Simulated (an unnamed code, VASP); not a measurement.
One calculation of Co, two programs

File INCAR:

```
PREC = Accurate
ENCUT = 520
EDIFF = 1E-6
ISMEAR = -1
SIGMA = 0.05
LREAL = F
LASPH = T
NELM = 150
ALGO = Normal
ISIF = 2
LWAVE = F
LCHARG = T
ISPIN = 2
MAGMOM = 2 2
LORBIT = 11
LMAXMIX = 4
GGA = PS
LELF = T
LVHAR = T
NBANDS = 20
```

Contents of KPOINTS:

```
regular mesh
0
Gamma
  12 12 7
```

POSCAR

```
Co
1.0
    2.5361491194      0.0000000000      0.0000000000
   -1.2680745597      2.1963695652      0.0000000000
    0.0000000000      0.0000000000      4.1429820789
Co
2
Direct
    0.3333333333      0.6666666667      0.7401390000
    0.6666666667      0.3333333333      0.2598610000
```

The input input.yaml:

```yaml
crystal:
  lattice:
    - [2.5361491194, 0.0, 0.0]
    - [-1.2680745597, 2.1963695652, 0.0]
    - [0.0, 0.0, 4.1429820789]
  atoms:
    - { symbol: Co, position: [0.3333333333, 0.6666666667, 0.740139], spin: 2.0 }
    - { symbol: Co, position: [0.6666666667, 0.3333333333, 0.259861], spin: 2.0 }
kpoints:
  mp_grid: { grid: [12, 12, 7] }
scf:
  occupations: { method: fermi_dirac, width: 0.05 }
hamiltonian:
  xc: pbesol
  pseudopotentials: { kind: all_electron, lapw: { basis_error: 0.001 } }
magnetization:
  spin_polarized: true
output:
  forces: true
  stress: true
  eigenvalues: true
```

Change from the starting cell: volume scaled by 1.06.

Alike in both runs: task single point; functional PBEsol; k mesh 12 × 12 × 7; occupations fermi-dirac, width 0.05 eV; collinear spin.

|  | VASP | unnamed code |
| --- | --- | --- |
| version | VASP 6.6.1 | unnamed code |
| potentials or method | VASP PAW PBE potentials, release 64 (Co), cutoff 520 eV | all-electron LAPW, scalar-relativistic |

VASP gave:

```
gap on the k mesh at the Fermi level (eV)                     : none
pressure (GPa)                                                : -19.6
traceless stress, the component that is largest in VASP (GPa) : -1.51
rms of the force components (eV/Å)                            : 0.151
net moment per atom (μB)                                      : 1.67
size of the moment on the site where the two differ most (μB) : 1.69
```

What did the unnamed code give for the same quantities?

gap on the k mesh at the Fermi level (eV): none; pressure (GPa): -19.2; traceless stress, the component that is largest in VASP (GPa): -1.43; rms of the force components (eV/Å): 0.156; net moment per atom (μB): 1.68; size of the moment on the site where the two differ most (μB): 1.74.

VASP's potentials were made for PBE, not for PBEsol. Site moments also hang on the region over which each program counts them. Atom by atom the forces differ by 0.005 eV/Å (rms over components). A gap of «none» marks a metal or a gap that the smearing closes. The unnamed code ran all-electron here, and VASP with PAW potentials.

Cost of the runs:

- unnamed code: 40 s of wall time on 2 threads of an Intel Xeon Platinum 8375C (Ice Lake), started by `dft run input.yaml --threads 2 --pin off --max-ram 6144MiB --backend cpu --events-out ev --progress --plain --runs-dir out`.

Each time is that of a single run on a shared host, so it is rough. A time includes anything else that the run computed. The unnamed code was a development build. These times show the scale of the cost.
